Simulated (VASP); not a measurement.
A run of VASP 6.6.1 is set up as follows.

Contents of INCAR:

```
PREC = Accurate
ENCUT = 600
EDIFF = 1E-8
ISMEAR = 0
SIGMA = 0.01
LREAL = F
LASPH = T
NELM = 80
ALGO = Normal
ISIF = 3
LWAVE = F
LCHARG = F
GGA = PS
IBRION = 6
NFREE = 2
POTIM = 0.015
NSW = 1
```

File KPOINTS:

```
Automatic mesh
0
Gamma
  10 10 10
```

Contents of POSCAR:

```
CaO
1.0
    0.0000000000      2.3770781050      2.3770781050
    2.3770781050      0.0000000000      2.3770781050
    2.3770781050      2.3770781050      0.0000000000
Ca O
1 1
Direct
    0.0000000000      0.0000000000      0.0000000000
    0.5000000000      0.5000000000      0.5000000000
```

Potentials or basis: VASP PAW PBE potentials, release 64 (Ca_sv, O).

Launch:

```console
$ cat potpaw_PBE.64/Ca_sv/POTCAR potpaw_PBE.64/O/POTCAR > POTCAR
$ mpirun -np 1 vasp_std > vasp.out
```

**Question.** Estimate the elastic constants C11, C12, C44.

**Answer.** 245, 61, 77 GPa.

**Question.** What does it give for the Voigt bulk modulus?

**Answer.** 122 GPa.

**Question.** What does it give for the highest phonon frequency at Γ, LO-TO splitting left out?

**Answer.** 286 cm⁻¹.

Clamped-ion elastic tensor (GPa):
```
245  61  61   0   0   0
 61 245  61   0   0   0
 61  61 245   0   0   0
  0   0   0  77   0   0
  0   0   0   0  77   0
  0   0   0   0   0  77
```

Pressure term: the cell is under a pressure of 1.6 GPa, the mean of the first three numbers on OUTCAR's first "in kB" line. By convention, VASP's IBRION = 6 tables give the curvature of the energy in logarithmic strain, while the moduli and stability follow from the slopes of stress against strain. In a stressed cell the two differ by the pressure in the nine constants of the upper-left block (C11, C12, …, C33). So 1.6 GPa was added to those nine, and the others, such as C44, are unchanged. That makes C11 245 GPa in place of 244, and the Voigt bulk modulus 122 GPa in place of 121.

Caveat: the cell is under stress, which shifts elastic constants; the PAW data sets were made with another functional, which shifts forces and pressure a little.

Cost: the PBEsol elastic-constant run behind this (2 atoms in its input) took 8.9 min of wall time on one MPI rank of virtual AMD Turin. The host was shared with other jobs, which can slow a run.
